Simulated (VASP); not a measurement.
# C: single point with LDA

The system is C.

```xyz
2
Lattice="2.4347 0.0000 0.0000 -1.2173 2.1085 0.0000 0.0000 0.0000 3.2215" Properties=species:S:1:pos:R:3 pbc="T T T"
C     0.0000    1.4057    0.0000
C     1.2173    0.7028    0.0000
```

```yaml
Program: VASP 6.6.1
Task: single point
Functional: LDA
Potentials_or_basis: VASP PAW LDA potentials, release 64 (C)
Cutoff: 520 eV
k_mesh: 24 × 24 × 12
Occupations: gaussian, width 0.1 eV
Spin: no spin polarisation
Dipole_correction: no
Further_INCAR_settings: ALGO = Normal; EDIFF = 1e-06; NBANDS = 11
```

```
Pressure               : 5.8 GPa
Band gap on the k mesh : zero (bands 4 and 5 overlap by 1.74 eV)
```

Stress tensor (GPa, compression positive):
```
6.32 0.00 0.00
0.00 6.32 0.00
0.00 0.00 4.88
```

Levels at points of the mesh, in eV from the Fermi level:
```csv
k point,band 2,band 3,band 4,band 5,band 6,band 7
"(0.00, 0.00, 0.00)",-6.56,-3.02,-3.02,4.09,8.46,8.46
"(0.50, 0.00, 0.00)",-13.50,-6.52,-1.47,2.84,7.56,11.14
"(0.00, 0.00, 0.50)",-9.06,-2.97,-2.97,8.61,8.61,11.03
"(0.50, 0.00, 0.50)",-13.25,-6.45,-3.32,0.56,8.12,13.24
```

It took 81 s on 1 thread of Intel Xeon 8259CL, on a shared host, peak memory 0.16 GiB.

Caveat: the cell stands under pressure.
